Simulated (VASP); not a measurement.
Input of a VASP 6.6.1 run:

INCAR

```
  ALGO = Normal
  EDIFF = 1E-6
  ENCUT = 500
  GGA = PE
  GGA_COMPAT = F
  ISIF = 2
  ISMEAR = 1
  LASPH = T
  LCHARG = T
  LELF = T
  LREAL = F
  LVHAR = T
  LWAVE = F
  NBANDS = 15
  NELM = 120
  PREC = Accurate
  SIGMA = 0.2
```

KPOINTS

```
k-points
0
Gamma
  6 6 6
```

POSCAR

```
SnH2
1.0
    0.0000000000      2.6545080109      2.6545080109
    2.6545080109      0.0000000000      2.6545080109
    2.6545080109      2.6545080109      0.0000000000
Sn H
1 2
Direct
    0.0000000000      0.0000000000      0.0000000000
    0.2500000000      0.2500000000      0.2500000000
    0.7500000000      0.7500000000      0.7500000000
```

Potentials or basis: VASP PAW PBE potentials, release 64 (Sn_d, H).

Run with:

```sh
$ cat potpaw_PBE.64/Sn_d/POTCAR potpaw_PBE.64/H/POTCAR > POTCAR
$ mpirun -np 1 vasp_std > vasp.out
```

Q: Predict the band gap on the k mesh.

A: Zero (bands 8 and 9 overlap by 5.23 eV).

Q: What does it give for the pressure?

A: 1.5 GPa.

Caveat: the structure was generated, so it needn't be the stable form of SnH2; spin-orbit coupling is left out, which moves the levels of the heavy elements.

Time and hardware: the PBE single point behind this (3 atoms in its input) took 10 s of wall time on one MPI rank of Intel Xeon 8481C. The host was shared, so the time is rough.
